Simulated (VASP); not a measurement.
Input of a VASP 6.6.1 run:

INCAR

```
SYSTEM = BN
PREC = Accurate
ENCUT = 520
EDIFF = 1E-6
ISMEAR = 0
SIGMA = 0.05
LREAL = .False.
LASPH = .True.
NELM = 60
ALGO = Normal
ISIF = 2
LWAVE = .False.
LCHARG = .False.
GGA = PS
NBANDS = 26
```

KPOINTS

```
Automatic mesh
0
Gamma
  6 6 10
  0 0 0
```

POSCAR

```
BN
1.0
    4.3652000000      0.0000000000      0.0000000000
    0.0000000000      4.3652000000      0.0000000000
    0.0000000000      0.0000000000      2.3858000000
B N
4 4
Direct
    0.1741337327      0.8258662673      0.5000000000
    0.3258662673      0.3258662673      0.0000000000
    0.6741337327      0.6741337327      0.0000000000
    0.8258662673      0.1741337327      0.5000000000
    0.8123909516      0.8123909516      0.5000000000
    0.3123909516      0.6876090484      0.0000000000
    0.6876090484      0.3123909516      0.0000000000
    0.1876090484      0.1876090484      0.5000000000
```

Potentials or basis: VASP PAW PBE potentials, release 64 (B, N).

Command:

```console
$ cat potpaw_PBE.64/B/POTCAR potpaw_PBE.64/N/POTCAR > POTCAR
$ mpirun -np 1 vasp_std > vasp.out
```

Problem. What does it give for the band gap on the k mesh?

Solution. 4.53 eV (least direct gap 5.89 eV).

Problem. Predict the largest force.

Solution. 0.622 eV/Å.

Problem. Estimate the pressure.

Solution. 36.6 GPa.

Forces in eV/Å, atoms in the order of the input:
```
B   -0.347  0.347  0.000
B    0.347  0.347  0.000
B   -0.347 -0.347  0.000
B    0.347 -0.347  0.000
N    0.440  0.440  0.000
N    0.440 -0.440  0.000
N   -0.440  0.440  0.000
N   -0.440 -0.440  0.000
```

Caveat: the stress differs along the axes, from 16 to 78 GPa; the PAW data sets were made with another functional, which shifts forces and pressure a little. A k mesh can miss the band edges.

Cost: the PBEsol single point behind this (8 atoms in its input) took 60 s of wall time on one MPI rank of Intel Xeon Platinum 8375C (Ice Lake). The host was shared, so the time is rough.
